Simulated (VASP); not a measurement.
# Al3Cl in VASP: a series of runs

Runs on Al3Cl. Level: PBE. Tasks: single point.

Everything below comes from runs of VASP 6.6.1. Logs are shortened: lines on timing, memory, paths and dates and some standing lists are left out, and cuts for length are marked.

**1. The cell of the first run**

Symmetry: P-4m2, No. 115, tetragonal system. The conventional cell has a = 5.150 Å, b = 5.150 Å, c = 5.148 Å, α = 90.00°, β = 90.00°, γ = 90.00°. Within 3.4 Å of Al (site symmetry 2mm) lie 2 Al at 2.58 Å. Al (site symmetry -4m2) has 2 Cl at 2.57 Å and 4 Al at 2.58 Å within 3.4 Å. Cl (site symmetry -4m2) has 2 Al at 2.57 Å within 3.4 Å.

The cell was generated, and may not be a known phase.

**2. Single point, PBE**

INCAR

```
PREC = Accurate
ENCUT = 500
EDIFF = 1E-6
ISMEAR = 0
SIGMA = 0.2
LREAL = F
LASPH = T
NELM = 120
ALGO = Normal
ISIF = 2
LWAVE = F
LCHARG = F
GGA = PE
NBANDS = 16
GGA_COMPAT = F
```

KPOINTS

```
Automatic mesh
0
Gamma
  4 4 5
```

POSCAR

```
Al3Cl
1.0
    5.1495632736      0.0000000000      0.0000000000
    0.0000000000      5.1495632736      0.0000000000
    0.0000000000      0.0000000000      5.1481093543
Al Cl
3 1
Direct
    0.0000000000      0.5000000000      0.5080525347
    0.5000000000      0.0000000000      0.4919474653
    0.0000000000      0.0000000000      0.5000000000
    0.0000000000      0.0000000000      0.0000000000
```

Potentials or basis: VASP PAW PBE potentials, release 64 (Al, Cl).

Launch:

```sh
> cat potpaw_PBE.64/Al/POTCAR potpaw_PBE.64/Cl/POTCAR > POTCAR
> mpirun -np 1 vasp_std > vasp.out
```

OUTCAR:

```text
PREC = Accurate
   ENCUT = 500
   EDIFF = 1E-6
   ISMEAR = 0
   LREAL = F
   LASPH = T
   NELM = 120
   ISIF = 2
   GGA = PE

 ion  position               nearest neighbor table
   1  0.000  0.500  0.508-   3 2.58   3 2.58
   2  0.500  0.000  0.492-   3 2.58   3 2.58
   3  0.000  0.000  0.500-   4 2.57   4 2.57   1 2.58   2 2.58   1 2.58   2 2.58
   4  0.000  0.000  0.000-   3 2.57   3 2.57

  LATTYP: Found a simple tetragonal cell.
 ALAT       =     5.1495632736
 C/A-ratio  =     0.9997176616

  Lattice vectors:

 A1 = (   5.1495632736,   0.0000000000,   0.0000000000)
 A2 = (   0.0000000000,   5.1495632736,   0.0000000000)
 A3 = (   0.0000000000,   0.0000000000,   5.1481093543)

Analysis of symmetry for initial positions (statically):
=====================================================================
 Subroutine PRICEL returns:
 Original cell was already a primitive cell.

 Routine SETGRP: Setting up the symmetry group for a
 simple tetragonal supercell.

 Subroutine GETGRP returns: Found  8 space group operations
 (whereof  8 operations were pure point group operations)
 out of a pool of 16 trial point group operations.

The static configuration has the point symmetry D_2d.

Analysis of symmetry for dynamics (positions and initial velocities):
=====================================================================
 Subroutine PRICEL returns:
 Original cell was already a primitive cell.

 Routine SETGRP: Setting up the symmetry group for a
 simple tetragonal supercell.

 Subroutine GETGRP returns: Found  8 space group operations
 (whereof  8 operations were pure point group operations)
 out of a pool of 16 trial point group operations.

The dynamic configuration has the point symmetry D_2d.

 Subroutine INISYM returns: Found  8 space group operations
 (whereof  8 operations are pure point group operations),
 and found     1 'primitive' translations

----------------------------------------------------------------------------------------

                                     Primitive cell

  volume of cell :     136.5176

  direct lattice vectors                    reciprocal lattice vectors
     5.149563274  0.000000000  0.000000000     0.194191225  0.000000000  0.000000000
     0.000000000  5.149563274  0.000000000     0.000000000  0.194191225  0.000000000
     0.000000000  0.000000000  5.148109354     0.000000000  0.000000000  0.194246068

  length of vectors
     5.149563274  5.149563274  5.148109354     0.194191225  0.194191225  0.194246068

  position of ions in fractional coordinates (direct lattice)
     0.000000000  0.500000000  0.508052535
     0.500000000  0.000000000  0.491947465
     0.000000000  0.000000000  0.500000000
     0.000000000  0.000000000  0.000000000

  ion indices of the primitive-cell ions
   primitive index   ion index
                 1           1
                 2           2
                 3           3
                 4           4

----------------------------------------------------------------------------------------

 KPOINTS: Automatic mesh

Automatic generation of k-mesh.
 Grid dimensions read from file:
 generate k-points for:    4    4    5

 Generating k-lattice:

  Cartesian coordinates                     Fractional coordinates (reciprocal lattice)
     0.048547806  0.000000000  0.000000000     0.250000000  0.000000000  0.000000000
     0.000000000  0.048547806  0.000000000     0.000000000  0.250000000  0.000000000
     0.000000000  0.000000000  0.038849214     0.000000000  0.000000000  0.200000000

  Length of vectors
     0.048547806  0.048547806  0.038849214

  Shift w.r.t. Gamma in fractional coordinates (k-lattice)
     0.000000000  0.000000000  0.000000000

 Subroutine IBZKPT returns following result:
 ===========================================

 Found     18 irreducible k-points:

 Following reciprocal coordinates:
            Coordinates               Weight
  0.000000  0.000000  0.000000      1.000000
  0.250000  0.000000  0.000000      4.000000
  0.500000  0.000000  0.000000      2.000000
  0.250000  0.250000  0.000000      4.000000
  0.500000  0.250000  0.000000      4.000000
  0.500000  0.500000  0.000000      1.000000
[... 10 lines left out ...]
  0.500000  0.250000  0.400000      8.000000
  0.500000  0.500000  0.400000      2.000000
   k-points           NKPTS =     18   k-points in BZ     NKDIM =     18   number of bands    NBANDS=     16
   number of dos      NEDOS =    301   number of ions     NIONS =      4
   total plane-waves  NPLWV =  64000
   dimension x,y,z NGX =    40 NGY =   40 NGZ =   40
   dimension x,y,z NGXF=    80 NGYF=   80 NGZF=   80
   ions per type =               3   1
   NGX,Y,Z   is equivalent  to a cutoff of  12.91, 12.91, 12.92 a.u.
   NGXF,Y,Z  is equivalent  to a cutoff of  25.83, 25.83, 25.83 a.u.
 SYSTEM =  unknown system
   PREC   = accura    normal or accurate (medium, high low for compatibility)
   ISTART =      0    job   : 0-new  1-cont  2-samecut
   ICHARG =      2    charge: 1-file 2-atom 10-const
   ISPIN  =      1    spin polarized calculation?
   LNONCOLLINEAR =      F non collinear calculations
   LSORBIT =      F    spin-orbit coupling
   LASPH  =      T    aspherical Exc in radial PAW
   ENCUT  =  500.0 eV  36.75 Ry    6.06 a.u.   9.39  9.39  9.39*2*pi/ulx,y,z
   NELM   =    120;   NELMIN=  2; NELMDL= -5     # of ELM steps
   EDIFF  = 0.1E-05   stopping-criterion for ELM
   LREAL  =      F    real-space projection
   EDIFFG = 0.1E-04   stopping-criterion for IOM
   NSW    =      0    number of steps for IOM
   IBRION =     -1    ionic relax: 0-MD 1-quasi-New 2-CG
   NFREE  =      0    steps in history (QN), initial steepest desc. (CG)
   ISIF   =      2    stress and relaxation
   ISYM   =      2    0-nonsym 1-usesym 2-fastsym
   POTIM  = 0.5000    time-step for ionic-motion
   TEBEG  =    0.0;   TEEND  =   0.0 temperature during run
   PSTRESS=    0.0 pullay stress
   NELECT =      16.0000    total number of electrons
   NUPDOWN=      -1.0000    fix difference up-down
   EMIN   =  10.00;   EMAX   =-10.00  energy-range for DOS
   EFERMI =   0.00;   METHOD = LEGACY
   ISMEAR =     0;   SIGMA  =   0.20  broadening in eV -4-tet -1-fermi 0-gaus
   EFERMI_NEDOS =   21; number of points for ismear=-14 and -15
   IALGO  =     38    algorithm
   IMIX   =      4    mixing-type and parameters
     AMIX     =   0.40;   BMIX     =  1.00
     AMIX_MAG =   1.60;   BMIX_MAG =  1.00
  volume/ion in A,a.u.               =      34.13       230.32
  Fermi-wavevector in a.u.,A,eV,Ry     =   0.801159  1.513971  8.732974  0.641856
  Thomas-Fermi vector in A             =   1.908593
   LORBIT       =      0    0 simple, 1 ext, 2 COOP (PROOUT), +10 PAW based schemes
   GGA     = PE    functional components
   LHFCALC =     F    Hartree Fock is set to
   AEXX    =    0.0000 exact exchange contribution
   IVDW    =     0    specifies the selected vdW correction
   LEPSILON=     F    determine dielectric tensor
   LRPA    =     F    only Hartree local field effects (RPA)
 non-spin polarized calculation
 Gauss-broadening in eV      SIGMA  =   0.20
  energy-cutoff  :      500.00
  volume of cell :      136.52
 maximum number of plane-waves:      3495
 NGX is ok and might be reduce to    40

 number of electron      16.0000003 magnetization

 Free energy of the ion-electron system (eV)
  ---------------------------------------------------
  ext. energy  EPLUGINS =         0.00000000
  ---------------------------------------------------
  free energy    TOTEN  =       -11.71191644 eV

  energy without entropy =      -11.67655899  energy(sigma->0) =      -11.69423771

 E-fermi :   2.0810     XC(G=0):  -7.0624

 val. band max:        2.0650869456   @ k =   0.2500   0.2500   0.0000
 cond. band min:       2.1049052060   @ k =   0.2500   0.2500   0.2000
 fundamental gap:      0.0398182605
 Fermi energy:         2.0809645845

 k-point     1 :       0.0000    0.0000    0.0000
  band No.  band energies     occupation
      1     -13.9716      2.00000
      2      -5.2074      2.00000
      3      -3.7199      2.00000
      4      -2.3030      2.00000
      5      -2.3030      2.00000
      6      -0.8034      2.00000
[... 8 lines left out ...]
     15       6.4484      0.00000
     16       6.6650      0.00000

 k-point     2 :       0.2500    0.0000    0.0000
  band No.  band energies     occupation
      1     -13.9661      2.00000
      2      -4.9560      2.00000
      3      -3.6890      2.00000
      4      -3.0029      2.00000
      5      -2.2649      2.00000
      6      -0.9776      2.00000
[... 8 lines left out ...]
     15       6.9773      0.00000
     16       8.0030      0.00000

 k-point     3 :       0.5000    0.0000    0.0000
  band No.  band energies     occupation
      1     -13.9605      2.00000
      2      -4.4255      2.00000
      3      -3.8795      2.00000
      4      -3.6564      2.00000
      5      -2.2259      2.00000
      6      -1.1424      2.00000
[... 8 lines left out ...]
     15       7.0207      0.00000
     16       7.8996      0.00000

 k-point     4 :       0.2500    0.2500    0.0000
  band No.  band energies     occupation
      1     -13.9607      2.00000
      2      -4.7114      2.00000
      3      -3.6591      2.00000
      4      -3.1236      2.00000
      5      -2.5730      2.00000
      6      -0.9461      2.00000
[... 8 lines left out ...]
     15       7.4917      0.00000
     16       8.0041      0.00000
[... 210 lines left out ...]
 k-point    16 :       0.2500    0.2500    0.4000
  band No.  band energies     occupation
      1     -13.9192      2.00000
      2      -5.7951      2.00000
      3      -2.6669      2.00000
      4      -2.5337      2.00000
      5      -1.9540      2.00000
      6      -1.8367      2.00000
[... 8 lines left out ...]
     15       7.0137      0.00000
     16       8.2940      0.00000

 k-point    17 :       0.5000    0.2500    0.4000
  band No.  band energies     occupation
      1     -13.9151      2.00000
      2      -5.5293      2.00000
      3      -3.2473      2.00000
      4      -2.5033      2.00000
      5      -2.0947      2.00000
      6      -1.8665      2.00000
[... 8 lines left out ...]
     15       6.8328      0.00000
     16       7.3601      0.00000

 k-point    18 :       0.5000    0.5000    0.4000
  band No.  band energies     occupation
      1     -13.9112      2.00000
      2      -5.2608      2.00000
      3      -3.0982      2.00000
      4      -3.0982      2.00000
      5      -2.0532      2.00000
      6      -2.0532      2.00000
[... 8 lines left out ...]
     15       7.0147      0.00000
     16       7.6665      0.00000

------------------------ aborting loop because EDIFF is reached ----------------------------------------

  FORCE on cell =-STRESS in cart. coord.  units (eV):
  Direction    XX          YY          ZZ          XY          YZ          ZX
  --------------------------------------------------------------------------------------
  -------------------------------------------------------------------------------------
  Total       -0.2923752     -0.2923752      0.0704087      0.0000000      0.0000000      0.0000000
  in kB       -3.4313302     -3.4313302      0.8263199      0.0000000      0.0000000      0.0000000
  external PRESSURE =      -2.0121135 kB  Pullay stress =       0.0000000 kB

 VOLUME and BASIS-vectors are now :
 -----------------------------------------------------------------------------
  energy-cutoff  :      500.00
  volume of cell :      136.52
      direct lattice vectors                 reciprocal lattice vectors
     5.149563274  0.000000000  0.000000000     0.194191225  0.000000000  0.000000000
     0.000000000  5.149563274  0.000000000     0.000000000  0.194191225  0.000000000
     0.000000000  0.000000000  5.148109354     0.000000000  0.000000000  0.194246068

 POSITION                                       TOTAL-FORCE (eV/Angst)
 -----------------------------------------------------------------------------------
      0.00000      2.57478      2.61551        -0.000000     -0.000000     -0.029549
      2.57478      0.00000      2.53260         0.000000     -0.000000      0.029549
      0.00000      0.00000      2.57405        -0.000000      0.000000     -0.000000
      0.00000      0.00000      0.00000        -0.000000     -0.000000     -0.000000
 -----------------------------------------------------------------------------------
    total drift:                               -0.000000     -0.000000     -0.000000

  FREE ENERGIE OF THE ION-ELECTRON SYSTEM (eV)
  ---------------------------------------------------
  free  energy   TOTEN  =       -11.7119164373 eV

  energy  without entropy=      -11.6765589852  energy(sigma->0) =      -11.69423771
```

Wall time 48 s (1 thread of Intel Xeon (Emerald Rapids), shared host); peak memory 0.24 GiB.

Results:

| Quantity | Value |
| --- | --- |
| Free energy | -11.7119 eV |
| Pressure | -0.2 GPa |
| Largest force | 0.030 eV/Å |
| Band gap on the k mesh | zero (bands 8 and 9 overlap by 0.76 eV) |

Forces on the atoms (eV/Å):
```
Al   0.000  0.000 -0.030
Al   0.000  0.000  0.030
Al   0.000  0.000  0.000
Cl   0.000  0.000  0.000
```

Levels at points of the mesh, in eV from the Fermi level:
```tsv
k point	band 4	band 5	band 6	band 7	band 8	band 9	band 10	band 11	band 12	band 13
(0.00, 0.00, 0.00)	-4.38	-4.38	-2.88	-1.41	-1.41	-0.40	1.27	3.09	3.21	3.21
(0.50, 0.00, 0.00)	-5.74	-4.31	-3.22	-1.27	-1.03	0.79	0.99	1.48	2.08	3.92
(0.50, 0.50, 0.00)	-5.68	-5.40	-3.10	-3.10	-1.65	1.25	1.25	3.07	4.43	4.43
```

(Part 1 of 2 ends here.)

The gap in the log of VASP goes by the Fermi energy; the results here count the filled bands.